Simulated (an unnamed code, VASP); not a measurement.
**Two plane-wave programs on Ge3Pt**

```
Ge Pt
1.0
     4.14776    0.00000    0.00000
     0.00000    4.14776    0.00000
     0.00000    0.00000    4.14776
Ge Pt
3 1
Direct
  0.00000 0.50000 0.50000
  0.50000 0.00000 0.50000
  0.50000 0.50000 0.00000
  0.00000 0.00000 0.00000
```

Alike in both runs: functional PBE; k mesh 12 × 12 × 12; occupations gaussian, width 0.1 eV; no spin polarisation.

The unnamed code relaxed the structure, and its values are those at the end. VASP's run is a single point on that final structure, the one shown.

|  | VASP | unnamed code |
| --- | --- | --- |
| version | VASP 6.6.1 | unnamed code |
| potentials or method | VASP PAW PBE potentials, release 64 (Ge_d, Pt) | scalar-relativistic, plane waves, PAW |
| plane-wave cutoff (eV) | 520 | 420 |
| valence electrons in the cell | 52 | 60 |

|  | VASP | unnamed code | unnamed code less VASP |
| --- | --- | --- | --- |
| gap on the k mesh at the Fermi level (eV) | none | none | - |
| pressure (GPa) | 0.0 | 0.0 | +0.01 |

A gap of «none» marks a metal or a gap that the smearing closes. With one functional, cell and mesh, what is left measures potentials, basis and numerics. VASP's potentials hold 52 valence electrons a cell and the unnamed code's 60, so a difference there can come from the potentials and not from the codes.

Neither program's run includes spin-orbit coupling.

Run times:

|  | unnamed code | VASP |
| --- | --- | --- |
| wall time | 45 s | not given |
| run on | 1 thread | 1 core |
| processor | Intel Xeon Platinum 8375C (Ice Lake) | AMD EPYC 7R13 (Zen 3) |
| launch command | `dft run input.yaml --threads 1 --pin off --max-ram 2560MiB --backend cpu --events-out ev --progress --plain --runs-dir out` | `mpirun -np 1 vasp_std > vasp.out` |

Each run was timed once on a host shared with other jobs, which can slow it. The unnamed code's time covers its whole relaxation, of 4 steps. The unnamed code was a development build.
